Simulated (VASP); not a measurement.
The system is AlCo.

```
Co Al
1.0
     2.81940    0.00000    0.00000
     0.00000    2.81940    0.00000
     0.00000    0.00000    2.81940
Co Al
1 1
Cartesian
  1.4097 1.4097 1.4097
  0.0000 0.0000 0.0000
```

Base run:

```yaml
Program: VASP 6.6.1
Functional: PBEsol
Potentials_or_basis: VASP PAW PBE potentials, release 64 (Co, Al)
Cutoff: 600 eV
k_mesh: 9 × 9 × 9
Occupations: fermi-dirac, width 0.05 eV
Spin: collinear spin, ferromagnetic start
Starting_moments: "[2.0, 0.0] μB"
Hubbard_terms: Co d U = 4.0 eV
```

Its results: pressure -0.7 GPa; net moment 0.55 μB per cell; site moments Co +0.72; Al -0.03 μB.

**Question.** The run is repeated on the same cell with these changes: hubbard terms from Co d U = 4.0 eV to Co d U = 8.0 eV. What comes out?

**Answer.** Pressure 22.9 GPa; net moment 1.58 μB per cell; site moments Co +1.72; Al -0.03 μB.

Caveats: the PAW data sets were made with another functional, which shifts forces and pressure a little; the U is typed as a test and isn't derived for this compound; the cell stands under pressure (at least some runs).

Time and hardware: two timed runs behind this (PBEsol+U single point; inputs of 2 atoms) took 11 s of wall time each, on one MPI rank of Intel Xeon 6975P-C (Granite Rapids). Launch command: `mpirun -np 1 vasp_std > vasp.out`. The hosts were shared with other jobs, which can slow a run.
